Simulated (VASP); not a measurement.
Write the native input for VASP 6.6.1 that does the following.

```
Task                   : single point
Functional             : PBE
Potentials or basis    : VASP PAW PBE potentials, release 64 (Mg)
Cutoff                 : 520 eV
k mesh                 : 4 × 4 × 4
Occupations            : gaussian, width 0.1 eV
Spin                   : no spin polarisation
Dipole correction      : no
Further INCAR settings : ALGO = Normal; EDIFF = 1e-06; NBANDS = 34
```

The structure of Mg (a cell with a defect) lies in POSCAR:

```
Mg
1.0
    4.5221932693      2.2610966347      6.7832899040
    4.5221932693     -2.2610966347     -6.7832899040
   -4.5221932693      6.7832899040     -2.2610966347
Mg
19
Direct
    0.6477875267      0.9503194488      0.1003100666
    0.2496805512      0.7499906178      0.4974680779
    0.1499906178      0.4525225399      0.1003100666
    0.5985044208      0.8000303925      0.3985348133
    0.4999564558      0.5013919749      0.0013484307
    0.9522124733      0.8496805512      0.2996899334
    0.2000303925      0.6014955792      0.8015259717
    0.1000435442      0.2986080251      0.3986515693
    0.5500000000      0.6500000000      0.7000000000
    0.0014955792     -0.0000303925      0.0014651867
    0.4500093822      0.3474774601      0.2996899334
    0.9013919749      0.7000435442      0.6014355191
    0.8000000000      0.4000000000      0.2000000000
    0.0500000000      0.1500000000      0.7000000000
    0.3999696075      0.1985044208      0.5984740283
    0.8525225399      0.5522124733      0.9025319221
    0.7474774601      0.2477875267      0.4974680779
    0.3503194488      0.0500093822      0.9025319221
    0.6986080251      0.0999564558      0.7985644809
```

This cell differs from its parent crystal: atoms taken out, then relaxed in part.

The input as run:

INCAR

```
ALGO = Normal ; EDIFF = 1E-6
ENCUT = 520 ; GGA = PE
GGA_COMPAT = False ; ISIF = 2
ISMEAR = 0 ; LASPH = True
LCHARG = True ; LELF = True
LREAL = False ; LVHAR = True
LWAVE = False ; NBANDS = 34
NELM = 120 ; PREC = Accurate
SIGMA = 0.1
```

KPOINTS

```
k-points
0
Gamma
  4 4 4
```

Potentials or basis: VASP PAW PBE potentials, release 64 (Mg).

Launch:

```sh
$ cat potpaw_PBE.64/Mg/POTCAR > POTCAR
$ mpirun -np 1 vasp_std > vasp.out
```

Results of the run:

```
Pressure               : -0.6 GPa
Largest force          : 0.012 eV/Å
Band gap on the k mesh : zero (bands 19 and 20 overlap by 1.31 eV)
```

Caveat: the cell differs from its parent crystal (atoms taken out, then relaxed in part).

It took 6.2 min on 1 thread of Oxide Virtual Turin-like Processor (shared host), peak memory 0.59 GiB.
